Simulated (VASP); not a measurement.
A run of VASP 6.6.1 is set up as follows.

File INCAR:

```
ALGO = Normal
DIPOL = 0.5 0.5 0.500
EDIFF = 1E-6
ENCUT = 520
GGA = PE
GGA_COMPAT = F
IDIPOL = 3
ISIF = 2
ISMEAR = 0
IVDW = 12
LASPH = T
LCHARG = F
LDIPOL = T
LREAL = F
LWAVE = F
NBANDS = 28
NELM = 120
NELMDL = -8
PREC = Accurate
SIGMA = 0.05
```

The input KPOINTS:

```
k-points
0
Gamma
  10 10 1
```

File POSCAR:

```
SnO
1.0
    4.7236938730      0.0000000000      0.0000000000
    0.0000000000      4.7236938730      0.0000000000
    0.0000000000      0.0000000000     19.3765998815
Sn O
2 2
Direct
    0.0000000000      0.0000000000      0.5000001321
    0.5000000000      0.5000000000      0.5000001321
    0.0000000000      0.5000000000      0.5183992911
    0.5000000000      0.0000000000      0.4816004448
```

Potentials or basis: VASP PAW PBE potentials, release 64 (Sn_d, O).

Launch:

```sh
$ cat potpaw_PBE.64/Sn_d/POTCAR potpaw_PBE.64/O/POTCAR > POTCAR
$ mpirun -np 1 vasp_std > vasp.out
```

(1) What does it give for the largest force?

(2) Estimate the dispersion energy per atom.

(3) Estimate the band gap on the k mesh.

Results:

(1) 0.010 eV/Å.

(2) -0.096 eV.

(3) 0.06 eV (least direct gap 0.31 eV).

Caveat: semilocal functionals underestimate gaps, and a narrow one can read as zero; spin-orbit coupling is left out, which moves the levels of the heavy elements.

Cost: the PBE+D3(BJ) single point behind this (4 atoms in its input) took 11 min of wall time on one MPI rank of Intel Xeon 8259CL. The host was shared with other jobs, which can slow a run.
